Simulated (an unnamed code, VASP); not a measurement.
C in VASP and in the unnamed code

INCAR

```
SYSTEM = C
PREC = Accurate
ENCUT = 520
EDIFF = 1E-6
ISMEAR = 0
SIGMA = 0.03
LREAL = .FALSE.
LASPH = .TRUE.
NELM = 100
ALGO = Normal
ISIF = 2
LWAVE = .FALSE.
LCHARG = .FALSE.
GGA = PE
IVDW = 12
NBANDS = 11
```

KPOINTS

```
Automatic mesh
0
G
  16 16 16
  0 0 0
```

File POSCAR:

```
C
1.0
    0.0000000000      2.1621849493      3.4425960629
    1.2490042705      0.0000000000      3.4425960629
    1.2490042705      2.1621849493      0.0000000000
C
2
Direct
    0.1491248011      0.8508751989      0.1491248011
    0.8508751989      0.1491248011      0.8508751989
```

Input for the unnamed code:

```yaml
crystal:
  lattice:
    - [0.0, 2.1621849493, 3.4425960629]
    - [1.2490042705, 0.0, 3.4425960629]
    - [1.2490042705, 2.1621849493, 0.0]
  atoms:
    - { symbol: C, position: [0.1491248011, 0.8508751989, 0.1491248011] }
    - { symbol: C, position: [0.8508751989, 0.1491248011, 0.8508751989] }
basis:
  ecutwfc: 520.0
kpoints:
  mp_grid: { grid: [16, 16, 16] }
hamiltonian:
  xc: pbe
  pseudopotentials: { kind: paw, paw: { folder: soft_1 } }
  dispersion: d3bj
scf:
  occupations: { method: gaussian, width: 0.03 }
output:
  forces: true
  stress: true
  eigenvalues: true
```

Alike in both runs: task single point; functional PBE; dispersion D3(BJ); k mesh 16 × 16 × 16; occupations gaussian, width 0.03 eV; no spin polarisation.

|  | VASP | unnamed code |
| --- | --- | --- |
| version | VASP 6.6.1 | unnamed code |
| potentials or method | VASP PAW PBE potentials, release 64 (C) | scalar-relativistic, plane waves, PAW |
| plane-wave cutoff (eV) | 520 | 520 |
| valence electrons in the cell | 8 | 8 |

```csv
,VASP,unnamed code,unnamed code less VASP
gap on the k mesh at the Fermi level (eV),none,none,-
pressure (GPa),0.8,0.5,-0.30
"traceless stress, the component that is largest in VASP (GPa)",16.20,15.75,-0.458
rms of the force components (eV/Å),5.020,5.001,-0.0191
```

Atom by atom the forces differ by 0.019 eV/Å (rms over components). A gap of «none» marks a metal or a gap that the smearing closes.

Run times:

|  | VASP | unnamed code |
| --- | --- | --- |
| wall time | not given | 2.9 s |
| run on | 1 core | 1 thread |
| processor | Intel Xeon 6975P-C (Granite Rapids) | AMD EPYC 9R45 (Zen 5) |
| launch command | `mpirun -np 1 vasp_std > vasp.out` | `dft run input.yaml --threads 1 --pin off --max-ram 2048MiB --backend cpu --events-out ev --progress --plain --runs-dir out` |

Each run was timed once on a shared host, so it is rough. A run may also have computed things that aren't shown. The unnamed code was a development build.
